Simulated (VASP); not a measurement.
Wanted: the native input for a VASP 6.6.1 run.

```yaml
Task: relaxation of cell and atoms
Functional: r2SCAN
Potentials_or_basis: VASP PAW PBE potentials, release 64 (Fe)
Cutoff: 600 eV
k_mesh: 15 × 15 × 15
Occupations: fermi-dirac, width 0.1 eV
Spin: no spin polarisation
Dipole_correction: no
Further_INCAR_settings: ALGO = Normal; EDIFF = 1e-06; IBRION = 2; EDIFFG = -0.01; NSW = 80; ISIF = 3
```

The system is Fe.

```xyz
1
Lattice="-1.4332 1.4332 1.4332 1.4332 -1.4332 1.4332 1.4332 1.4332 -1.4332" Properties=species:S:1:pos:R:3 pbc="T T T"
Fe    0.0000    0.0000    0.0000
```

One way to write it, as run:

POSCAR

```
Fe
1.0
   -1.4332500000      1.4332500000      1.4332500000
    1.4332500000     -1.4332500000      1.4332500000
    1.4332500000      1.4332500000     -1.4332500000
Fe
1
Direct
    0.0000000000      0.0000000000      0.0000000000
```

INCAR.step1

```
SYSTEM = Fe
PREC = Accurate ; ENCUT = 600
ISMEAR = -1 ; SIGMA = 0.1
LREAL = .False. ; LASPH = .True.
NELM = 80 ; GGA = PE
ALGO = Normal ; EDIFF = 1E-4
LWAVE = .True. ; LCHARG = .False.
```

INCAR.step2

```
SYSTEM = Fe
PREC = Accurate ; ENCUT = 600
EDIFF = 1E-6 ; ISMEAR = -1
SIGMA = 0.1 ; LREAL = .False.
LASPH = .True. ; NELM = 80
ALGO = Normal ; ISIF = 3
LWAVE = .False. ; LCHARG = .False.
METAGGA = R2SCAN ; LMIXTAU = .True.
IBRION = 2 ; NSW = 80
EDIFFG = -0.01 ; ISTART = 1
```

KPOINTS

```
regular mesh
0
Gamma
  15 15 15
  0 0 0
```

Potentials or basis: VASP PAW PBE potentials, release 64 (Fe).

The run is started by

```console
$ cat potpaw_PBE.64/Fe/POTCAR > POTCAR
$ cp INCAR.step1 INCAR
$ mpirun -np 1 vasp_std > vasp.out
$ cp INCAR.step2 INCAR
$ mpirun -np 1 vasp_std > vasp.out
```

Results of the run:

- Relaxed volume: 10.19 Å³/atom
- Relaxed cell: a = 2.366 Å, b = 2.366 Å, c = 2.366 Å, α = 109.47°, β = 109.47°, γ = 109.47°
- Space group after relaxing (to 0.05 Å): Im-3m (No. 229)
- Energy gained by relaxing: 171.9 meV/atom
- Ionic steps: 7
- Pressure after relaxing: 0.1 GPa
- Band gap on the k mesh: zero (band 4 reaches 7.88 eV, above the bottom of band 5 at 5.87 eV)

Caveat: the PAW data sets were made with another functional, which shifts forces and pressure a little; the volume moved by -13 % from the deposited cell, more than functionals usually miss; the run has no spin polarisation.

Run time: 3 min on 1 thread of AMD EPYC 9R45 96-Core Processor (Zen 5) (shared host), peak memory 0.12 GiB.
